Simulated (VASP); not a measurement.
# Ca8Ti8AlO24 (a cell with a defect) in VASP: single point with PBEsol

Aim: the single point of Ca8Ti8AlO24 (a cell with a defect) with PBEsol.

All numbers are computed with VASP 6.6.1; they aren't measurements. Logs are shortened: lines on timing, memory, paths and dates and some standing lists are left out, and cuts for length are marked.

## (1) The cell of the first run

The cell holds a defect, 41 atoms: a = 7.683 Å, b = 7.683 Å, c = 7.683 Å, α = 90.00°, β = 90.00°, γ = 90.00°.

## (2) Single point, PBEsol, collinear spin

Input file INCAR:

```
  PREC = Accurate
  ENCUT = 520
  EDIFF = 1E-6
  ISMEAR = -1
  SIGMA = 0.05
  LREAL = Auto
  LASPH = True
  NELM = 200
  ALGO = Normal
  ISIF = 2
  LWAVE = False
  LCHARG = False
  ISPIN = 2
  MAGMOM = 0 0 0 0 0 0 0 0 0.125 0 0 0 0 0 0 0 0.125 0.125 0 0 0 0 0 0 0.125 0 0 0 0.125 0 0 0 0.125 0 0.125 0 0 0 0 0 0.125
  LORBIT = 11
  LMAXMIX = 4
  GGA = PS
  ISYM = 0
  NBANDS = 192
  GGA_COMPAT = False
```

Input file KPOINTS:

```
Automatic mesh
0
Gamma
  1 1 1
  0.25 0.25 0.25
```

Input file POSCAR:

```
Ca8Ti8AlO24
1.0
    7.6826140000      0.0000000000      0.0000000000
    0.0000000000      7.6826140000      0.0000000000
    0.0000000000      0.0000000000      7.6826140000
Ca Ti O Al
8 8 24 1
Direct
    0.0070480000      0.9415060000      0.9712560000
    0.0098400000      0.9921760000      0.6112350000
    0.0055320000      0.4890870000      0.9584100000
    0.0139440000      0.4825320000      0.4814860000
    0.5041690000      0.0282130000      0.0101500000
    0.4995140000      0.0174240000      0.5029020000
    0.5074460000      0.5362880000      0.0426120000
    0.5041310000      0.5197980000      0.5158050000
    0.9976880000      0.0836090000      0.3043880000
    0.2643080000      0.2542680000      0.7603530000
    0.2571350000      0.7691860000      0.2611370000
    0.2642820000      0.7363160000      0.7569760000
    0.7460400000      0.2728240000      0.2375210000
    0.7512090000      0.2520350000      0.7505670000
    0.7541320000      0.7674770000      0.2627420000
    0.7482130000      0.7359100000      0.7547860000
    0.3089240000      0.3040190000      0.9909230000
    0.1862990000      0.1963740000      0.4646330000
    0.2187570000      0.7099330000      0.0052150000
    0.2961500000      0.7922830000      0.5039110000
    0.7070450000      0.3045110000      0.9845810000
    0.8214740000      0.1917310000      0.4761370000
    0.7911750000      0.7043460000      0.0047160000
    0.7054240000      0.7918490000      0.5045430000
    0.0129260000      0.3066150000      0.1948490000
    0.0083880000      0.2288190000      0.7933400000
    0.0035710000      0.7951050000      0.3136010000
    0.0063860000      0.7432390000      0.7373090000
    0.5022220000      0.2253680000      0.2765480000
    0.5062330000      0.2554220000      0.6821900000
    0.5029360000      0.8009780000      0.2132030000
    0.5059380000      0.7011440000      0.7910480000
    0.2200470000      0.0232670000      0.1773200000
    0.2734740000      0.9962320000      0.7814020000
    0.2851270000      0.5134980000      0.2896730000
    0.2352190000      0.4918000000      0.6919550000
    0.7887920000      0.0149490000      0.1731930000
    0.7419180000      0.9941480000      0.7849860000
    0.7277720000      0.5172450000      0.2911630000
    0.7798280000      0.4912680000      0.6873920000
    0.2711770000      0.2751720000      0.2354900000
```

Potentials or basis: VASP PAW PBE potentials, release 64 (Ca_sv, Ti_sv, O, Al).

Started as:

```bash
cat potpaw_PBE.64/Ca_sv/POTCAR potpaw_PBE.64/Ti_sv/POTCAR potpaw_PBE.64/O/POTCAR potpaw_PBE.64/Al/POTCAR > POTCAR
mpirun -np 1 vasp_std > vasp.out
```

OUTCAR:

```text
PREC = Accurate
   ENCUT = 520
   EDIFF = 1E-6
   ISMEAR = -1
   LREAL = Auto
   LASPH = True
   NELM = 200
   ISIF = 2
   ISPIN = 2
   LORBIT = 11
   GGA = PS
   ISYM = 0

 ion  position               nearest neighbor table
   1  0.007  0.942  0.971-  37 2.35  28 2.36  33 2.36  19 2.42  23 2.48  38 2.52  34 2.55   9 2.78
                             2 2.79  12 3.02  16 3.04
   2  0.010  0.992  0.611-  28 2.14  26 2.29  22 2.35  18 2.36  34 2.41  38 2.45   9 2.46   1 2.79
                            12 2.99  14 3.01  16 3.02  10 3.03
   3  0.006  0.489  0.958-  25 2.30  23 2.36  26 2.37  19 2.39
   4  0.014  0.483  0.481-  36 2.35  40 2.40  35 2.56  18 2.57  41 3.16
   5  0.504  0.028  0.010-  31 2.34  34 2.51  37 2.52  38 2.53  33 2.53  29 2.55  41 3.13
   6  0.500  0.017  0.503-  30 2.29  20 2.33  24 2.35  29 2.36
   7  0.507  0.536  0.043-  32 2.31  17 2.38  21 2.39  31 2.42  23 2.55  39 2.56  35 2.56  41 3.08
[... 25 lines left out ...]
  29  0.502  0.225  0.277-  41 1.84  13 1.93   6 2.36   5 2.55
  30  0.506  0.255  0.682-  10 1.95  14 1.95   6 2.29   8 2.40
  31  0.503  0.801  0.213-  11 1.94  15 1.98   5 2.34   7 2.42
  32  0.506  0.701  0.791-  12 1.89  16 1.90   7 2.31   8 2.53
  33  0.220  0.023  0.177-   9 2.02  41 2.02  11 2.08   1 2.36   5 2.53
  34  0.273  0.996  0.781-  10 1.99  12 2.01   2 2.41   5 2.51   1 2.55
  35  0.285  0.513  0.290-  41 1.88  11 1.99   8 2.42   7 2.56   4 2.56
  36  0.235  0.492  0.692-  10 1.91  12 1.96   4 2.35   8 2.48
  37  0.789  0.015  0.173-   9 1.97  15 2.04  13 2.07   1 2.35   5 2.52
  38  0.742  0.994  0.785-  16 2.00  14 2.00   2 2.45   1 2.52   5 2.53
  39  0.728  0.517  0.291-  13 1.93  15 1.95   8 2.44   7 2.56
  40  0.780  0.491  0.687-  14 1.91  16 1.96   4 2.40   8 2.50
  41  0.271  0.275  0.235-  29 1.84  35 1.88  17 1.91  18 1.97  25 2.02  33 2.02   9 2.62   7 3.08
                             5 3.13   4 3.16

IMPORTANT INFORMATION: All symmetrisations will be switched off!
NOSYMM: (Re-)initialisation of all symmetry stuff for point group C_1.

----------------------------------------------------------------------------------------

                                     Primitive cell

  volume of cell :     453.4475

  direct lattice vectors                    reciprocal lattice vectors
     7.682614000  0.000000000  0.000000000     0.130164030  0.000000000  0.000000000
     0.000000000  7.682614000  0.000000000     0.000000000  0.130164030  0.000000000
     0.000000000  0.000000000  7.682614000     0.000000000  0.000000000  0.130164030

  length of vectors
     7.682614000  7.682614000  7.682614000     0.130164030  0.130164030  0.130164030

  position of ions in fractional coordinates (direct lattice)
     0.007048000  0.941506000  0.971256000
     0.009840000  0.992176000  0.611235000
     0.005532000  0.489087000  0.958410000
     0.013944000  0.482532000  0.481486000
     0.504169000  0.028213000  0.010150000
     0.499514000  0.017424000  0.502902000
[... 33 lines left out ...]
     0.779828000  0.491268000  0.687392000
     0.271177000  0.275172000  0.235490000

  ion indices of the primitive-cell ions
[... 144 lines left out ...]
 cond. band min:       7.1075515176   @ k =   0.2500  -0.2500   0.2500
 fundamental gap:      0.1927824728
 Fermi energy:         7.1023522221

 spin component 1

 k-point     1 :       0.2500    0.2500    0.2500
  band No.  band energies     occupation
      1     -51.5257      1.00000
      2     -51.4602      1.00000
      3     -51.3881      1.00000
      4     -51.3457      1.00000
      5     -51.3118      1.00000
      6     -51.2957      1.00000
[... 693 lines left out ...]
    172       8.0809      0.00000
    173       8.1093      0.00000
 Fermi energy:         7.1023522221

 spin component 2

 k-point     1 :       0.2500    0.2500    0.2500
  band No.  band energies     occupation
      1     -51.5250      1.00000
      2     -51.4604      1.00000
      3     -51.3883      1.00000
      4     -51.3453      1.00000
      5     -51.3112      1.00000
      6     -51.2954      1.00000
[... 693 lines left out ...]
    172       8.0813      0.00000
    173       8.1096      0.00000
 [bands above 173 left out]

------------------------ aborting loop because EDIFF is reached ----------------------------------------

  FORCE on cell =-STRESS in cart. coord.  units (eV):
  Direction    XX          YY          ZZ          XY          YZ          ZX
  --------------------------------------------------------------------------------------
  -------------------------------------------------------------------------------------
  Total       -4.8315026     -4.0684521      7.9487014      0.9259889     -1.8067921      0.4192764
  in kB      -17.0712670    -14.3751622     28.0853426      3.2718194     -6.3839832      1.4814398
  external PRESSURE =      -1.1203622 kB  Pullay stress =       0.0000000 kB

 VOLUME and BASIS-vectors are now :
 -----------------------------------------------------------------------------
  energy-cutoff  :      520.00
  volume of cell :      453.45
      direct lattice vectors                 reciprocal lattice vectors
     7.682614000  0.000000000  0.000000000     0.130164030  0.000000000  0.000000000
     0.000000000  7.682614000  0.000000000     0.000000000  0.130164030  0.000000000
     0.000000000  0.000000000  7.682614000     0.000000000  0.000000000  0.130164030

 POSITION                                       TOTAL-FORCE (eV/Angst)
 -----------------------------------------------------------------------------------
      0.05415      7.23323      7.46178        -0.033531      0.059256      0.104758
      0.07560      7.62251      4.69588         0.047829      0.016382     -0.129351
      0.04250      3.75747      7.36309        -0.006455      0.009545      0.040955
      0.10713      3.70711      3.69907        -0.041947     -0.001968     -0.070546
      3.87334      0.21675      0.07798         0.038910      0.013929      0.050890
      3.83757      0.13386      3.86360         0.003366     -0.009341     -0.071270
[... 33 lines left out ...]
      5.99112      3.77422      5.28097         0.033693     -0.008426      0.000049
      2.08335      2.11404      1.80918        -0.042401     -0.042645      0.040091
 -----------------------------------------------------------------------------------
    total drift:                                0.029770     -0.002827      0.009725

  FREE ENERGIE OF THE ION-ELECTRON SYSTEM (eV)
  ---------------------------------------------------
  free  energy   TOTEN  =      -339.5492407250 eV

  energy  without entropy=     -339.4312207049  energy(sigma->0) =     -339.49023071

 total charge

# of ion       s       p       d       tot
------------------------------------------
    1        2.037   5.876   0.336   8.249
    2        2.049   5.889   0.434   8.373
    3        2.029   5.868   0.279   8.176
    4        2.022   5.855   0.241   8.119
    5        2.023   5.857   0.244   8.125
    6        2.029   5.865   0.271   8.165
[... 33 lines left out ...]
   40        1.560   3.483   0.000   5.043
   41        0.307   0.385   0.000   0.692
--------------------------------------------------
tot         71.688 181.163  17.254 270.106

 magnetization (x)

# of ion       s       p       d       tot
------------------------------------------
    1        0.000   0.000   0.000   0.000
    2        0.000   0.000   0.000   0.000
    3       -0.000  -0.000   0.000   0.000
    4       -0.000   0.000   0.000   0.000
    5       -0.000  -0.000  -0.000  -0.000
    6       -0.000  -0.000   0.000   0.000
[... 33 lines left out ...]
   40        0.000   0.000   0.000   0.000
   41       -0.000   0.000   0.000  -0.000
--------------------------------------------------
tot          0.000  -0.000   0.002   0.002
```

stdout:

```text
POSCAR found type information on POSCAR CaTiO Al
 POSCAR found :  4 types and      41 ions
 scaLAPACK will be used
 -----------------------------------------------------------------------------
|                                                                             |
|                                                                             |
|     You enforced a specific xc type in the INCAR file but a different       |
|     I HOPE YOU KNOW WHAT YOU ARE DOING!                                     |
|                                                                             |
 -----------------------------------------------------------------------------

 LDA part: xc-table for (Slater+PW92), standard interpolation
 POSCAR, INCAR and KPOINTS ok, starting setup
 FFT: planning ... GRIDC
 FFT: planning ... GRID_SOFT
 FFT: planning ... GRID
 WAVECAR not read
 entering main loop
```

It took 2 h on 1 thread of Intel Xeon 8259CL, shared host; peak memory 0.97 GiB.

Results:

```
Free energy                                           : -339.5492 eV
Pressure                                              : -0.1 GPa
Largest force                                         : 0.183 eV/Å
Band gap on the k mesh                                : 0.19 eV
Net moment                                            : 0.00 μB per cell
Valence electrons inside the program's atomic spheres : Ca 8.25, 8.37, 8.18, 8.12, 8.16, 8.15 (each value once); Ti 10.53, 10.35, 10.28, 10.37, 10.40, 10.33, 10.32 (each value once); O 5.06, 5.01, 5.03, 5.04, 5.02, 5.07, 5.05 (each value once); Al 0.69
```

Forces on the atoms (eV/Å):
```
Ca  -0.034  0.059  0.105
Ca   0.048  0.016 -0.129
Ca  -0.006  0.010  0.041
Ca  -0.042 -0.002 -0.071
Ca   0.039  0.014  0.051
Ca   0.003 -0.009 -0.071
Ca   0.016 -0.026  0.054
Ca   0.013 -0.002 -0.102
Ti  -0.149 -0.048  0.029
Ti  -0.026 -0.053 -0.062
Ti  -0.038 -0.112 -0.046
Ti   0.029 -0.016 -0.051
Ti   0.017 -0.114 -0.022
Ti  -0.072  0.010  0.018
Ti  -0.026  0.020 -0.082
Ti   0.017  0.033  0.019
O    0.026  0.022 -0.038
O    0.054  0.056  0.100
O    0.003 -0.042 -0.064
O    0.033 -0.045  0.133
O    0.003  0.038 -0.103
O   -0.013  0.012  0.097
O   -0.013  0.035 -0.085
O   -0.003  0.007  0.144
O    0.096  0.079 -0.037
O    0.039  0.001  0.024
O    0.182  0.012  0.017
O   -0.046 -0.059 -0.013
O   -0.075 -0.017  0.013
O   -0.028  0.012  0.059
O    0.012  0.075  0.014
O   -0.051  0.026 -0.023
O    0.037  0.030 -0.018
O   -0.005 -0.022  0.048
O   -0.024 -0.021 -0.014
O    0.005  0.035  0.032
O   -0.100 -0.017 -0.025
O    0.039 -0.013 -0.014
O    0.048  0.070  0.033
O    0.034 -0.008  0.000
Al  -0.042 -0.043  0.040
```

Caveat: the PAW data sets were made with another functional, which shifts forces and pressure a little.
